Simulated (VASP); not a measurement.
ThH2, 3 atoms in the cell. Symmetry: I4/mmm, No. 139, tetragonal system. The conventional cell has a = 4.100 Å, b = 4.100 Å, c = 5.030 Å, α = 90.00°, β = 90.00°, γ = 90.00°. Within 3.2 Å of Th (site symmetry 4/mmm) lie 8 H at 2.40 Å. Within 3.2 Å of H (site symmetry -4m2) lie 4 Th at 2.40 Å and 6 H at 2.51 to 2.90 Å. 

* Program: VASP 6.6.1
* Task: single point
* Functional: LDA
* Potentials or basis: VASP PAW LDA potentials, release 64 (Th, H)
* Cutoff: 500 eV
* k mesh: 8 × 8 × 8
* Occupations: fermi-dirac, width 0.1 eV
* Spin: no spin polarisation
* Dipole correction: no
* Further INCAR settings: ALGO = Normal; EDIFF = 1e-06; NBANDS = 14

Potentials or basis: VASP PAW LDA potentials, release 64 (Th, H).

Command:

```bash
$ cat potpaw_LDA.64/Th/POTCAR potpaw_LDA.64/H/POTCAR > POTCAR
$ mpirun -np 1 vasp_std > vasp.out
```

Hardware: 1 thread of Intel(R) Xeon(R) 6975P-C (Granite Rapids) (shared host).

Estimate the wall time of this run.

Run time: 15 s on 1 thread of Intel(R) Xeon(R) 6975P-C (Granite Rapids) (shared host), peak memory 0.18 GiB. Counts: scf iterations 14, k points 59.
